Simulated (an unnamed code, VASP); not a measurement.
## One calculation of InP, two programs

File POSCAR:

```
InP
1.0
    0.0000000000      2.5924859426      2.5924859426
    2.5924859426      0.0000000000      2.5924859426
    2.5924859426      2.5924859426      0.0000000000
In P
1 1
Direct
    0.0000000000      0.0000000000      0.0000000000
    0.5000000000      0.5000000000      0.5000000000
```

File INCAR.step1:

```
SYSTEM = InP
PREC     = Accurate       ! precision mode
ENCUT    = 520            ! plane-wave cutoff, eV
ISMEAR   = 0              ! smearing method
SIGMA    = 0.05           ! smearing width, eV
LREAL    = .FALSE.        ! projectors in reciprocal space
LASPH    = .TRUE.         ! aspherical terms in the spheres
NELM     = 80             ! most SCF steps
NBANDS   = 16             ! bands
GGA      = PE             ! functional
ALGO     = Normal         ! electronic algorithm
EDIFF    = 1E-4           ! SCF threshold, eV
LWAVE    = .TRUE.         ! write WAVECAR
LCHARG   = .FALSE.        ! write CHGCAR
```

File INCAR.step2:

```
SYSTEM = InP
PREC     = Accurate       ! precision mode
ENCUT    = 520            ! plane-wave cutoff, eV
EDIFF    = 1E-6           ! SCF threshold, eV
ISMEAR   = 0              ! smearing method
SIGMA    = 0.05           ! smearing width, eV
LREAL    = .FALSE.        ! projectors in reciprocal space
LASPH    = .TRUE.         ! aspherical terms in the spheres
NELM     = 80             ! most SCF steps
ALGO     = Normal         ! electronic algorithm
ISIF     = 2              ! what is computed and relaxed
LWAVE    = .FALSE.        ! write WAVECAR
LCHARG   = .FALSE.        ! write CHGCAR
METAGGA  = R2SCAN         ! meta-GGA
LMIXTAU  = .TRUE.       
NBANDS   = 16             ! bands
ISTART   = 1
```

The input KPOINTS:

```
regular mesh
0
G
  14 14 14
  0 0 0
```

Input for the unnamed code:

```yaml
crystal:
  lattice:
    - [0.0, 2.5924859426, 2.5924859426]
    - [2.5924859426, 0.0, 2.5924859426]
    - [2.5924859426, 2.5924859426, 0.0]
  atoms:
    - { symbol: In, position: [0.0, 0.0, 0.0] }
    - { symbol: P, position: [0.5, 0.5, 0.5] }
basis:
  ecutwfc: 500
  ecutrho_ratio: 4
kpoints:
  mp_grid: { grid: [14, 14, 14] }
hamiltonian:
  xc: r2scan
scf:
  occupations: { method: gaussian, width: 0.05 }
output:
  forces: true
  stress: true
  eigenvalues: true
```

Alike in both runs: task single point; functional r2SCAN; k mesh 14 × 14 × 14; occupations gaussian, width 0.05 eV; no spin polarisation.

|  | VASP | unnamed code |
| --- | --- | --- |
| version | VASP 6.6.1 | unnamed code |
| potentials or method | VASP PAW PBE potentials, release 64 (In_d, P) | scalar-relativistic, plane waves, PAW |
| plane-wave cutoff (eV) | 520 | 500 |
| valence electrons in the cell | 18 | 18 |

VASP gave:

```
gap on the k mesh at the Fermi level (eV) : none
pressure (GPa)                            : 22.2
```

**Question.** Estimate the unnamed code's values.

**Answer.** gap on the k mesh at the Fermi level (eV): none; pressure (GPa): 22.1.

VASP's potentials were made for PBE, not for r2SCAN. A gap of «none» marks a metal or a gap that the smearing closes. With one functional, cell and mesh, what is left measures potentials, basis and numerics.

Time and hardware:

|  | unnamed code | VASP |
| --- | --- | --- |
| wall time | 6.6 s | not given |
| run on | 1 thread | 1 core |
| processor | Intel Xeon at 2.7 GHz | Intel Xeon 6975P-C (Granite Rapids) |
| launch command | `dft run input.yaml --threads 1 --pin off --max-ram 2560MiB --backend cpu --events-out ev --progress --plain --runs-dir out` | `mpirun -np 1 vasp_std > vasp.out` |

Each time is that of a single run on a host shared with other jobs, which can slow it. A run may also have computed things that aren't shown. The unnamed code was a development build.
